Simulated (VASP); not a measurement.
**CaF2: single point with PBEsol**

Crystal: CaF2.

```
CELL_PARAMETERS angstrom
0.00000 2.73100 2.77652
2.73100 0.00000 2.77652
2.73100 2.73100 0.00000
ATOMIC_POSITIONS crystal
Ca 0.00000 0.00000 0.00000
F 0.25000 0.25000 0.25000
F 0.75000 0.75000 0.75000
```

```yaml
Program: VASP 6.6.1
Task: single point
Functional: PBEsol
Potentials_or_basis: VASP PAW PBE potentials, release 64 (Ca_sv, F)
Cutoff: 600 eV
k_mesh: 6 × 6 × 6
Occupations: gaussian, width 0.05 eV
Spin: no spin polarisation
Dipole_correction: no
Further_INCAR_settings: ALGO = Normal; EDIFF = 1e-06; NBANDS = 19
```

```json
{"Pressure": "-2.9 GPa", "Band gap on the k mesh": "6.96 eV (least direct gap 7.21 eV)"}
```

Stress tensor (GPa, compression positive):
```
-2.31  0.00  0.00
 0.00 -2.31  0.00
 0.00  0.00 -4.19
```

Levels at points of the mesh, in eV from the valence-band top:
```csv
k point,band 8,band 9,band 10,band 11,band 12,band 13,band 14,band 15,band 16,band 17
"(0.00, 0.00, 0.00)",-2.14,-2.10,-0.36,-0.25,-0.25,6.96,8.98,9.08,11.02,11.08
"(0.50, 0.00, 0.00)",-1.51,-1.32,-1.27,-0.87,-0.86,9.24,9.25,9.56,10.42,10.79
"(0.50, 0.50, 0.00)",-1.67,-1.67,-0.37,-0.37,-0.09,7.93,9.27,9.95,10.69,10.69
"(0.50, 0.00, 0.50)",-1.71,-1.65,-0.47,-0.34,0.00,7.94,9.38,9.96,10.72,10.75
```

Wall time 28 s on 1 thread of Intel(R) Xeon(R) Platinum 8259CL CPU @ 2.50GHz (Skylake/Cascade Lake), on a shared host, peak memory 0.19 GiB.

Caveat: the PAW data sets were made with another functional, which shifts forces and pressure a little. A k mesh can miss the band edges.
